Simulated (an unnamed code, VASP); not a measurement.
# MnAs: VASP beside the unnamed code

```xyz
4
Lattice="3.7100 0.0000 0.0000 -1.8550 3.2130 0.0000 0.0000 0.0000 5.6910" Properties=species:S:1:pos:R:3 pbc="T T T"
Mn    0.0000    0.0000    0.0000
Mn    0.0000    0.0000    2.8455
As    0.0000    2.1420    1.4227
As    1.8550    1.0710    4.2683
```

Alike in both runs: task electric field gradients; functional PBE; k mesh 12 × 12 × 8; occupations gaussian, width 0.05 eV; collinear spin.

|  | VASP | unnamed code |
| --- | --- | --- |
| version | VASP 6.6.1 | unnamed code |
| potentials or method | VASP PAW PBE potentials, release 64 (Mn_pv, As) | scalar-relativistic, plane waves, PAW |
| plane-wave cutoff (eV) | 400 | 420 |
| valence electrons in the cell | 36 | 60 |

```tsv
	VASP	unnamed code	unnamed code less VASP
gap on the k mesh at the Fermi level (eV)	none	none	-
pressure (GPa)	-4.0	-3.7	+0.40
traceless stress, the component that is largest in VASP (GPa)	-1.54	-1.58	-0.038
net moment per atom (μB)	1.56	1.56	+0.002
size of the moment on the site where the two differ most (μB)	3.19	3.14	-0.045
size of Vzz on the site where it differs most (V/Å²)	38.9	42.0	+3.03
```

Site moments also hang on the region over which each program counts them. A gap of «none» marks a metal or a gap that the smearing closes. VASP's potentials hold 36 valence electrons a cell and the unnamed code's 60, so a difference there can come from the potentials and not from the codes.

Run times:

|  | VASP | unnamed code |
| --- | --- | --- |
| wall time | not given | 44 s |
| run on | 1 core | 2 threads |
| processor | Intel Xeon 8259CL | Intel Xeon at 2.5 GHz (Skylake/Cascade Lake) |
| launch command | `mpirun -np 1 vasp_std > vasp.out` | `dft run input.yaml --threads 2 --pin off --max-ram 5120MiB --backend cpu --events-out ev --progress --plain --runs-dir out` |

Each run was timed once on a host shared with other jobs, which can slow it. A time includes anything else that the run computed. The unnamed code was a development build.
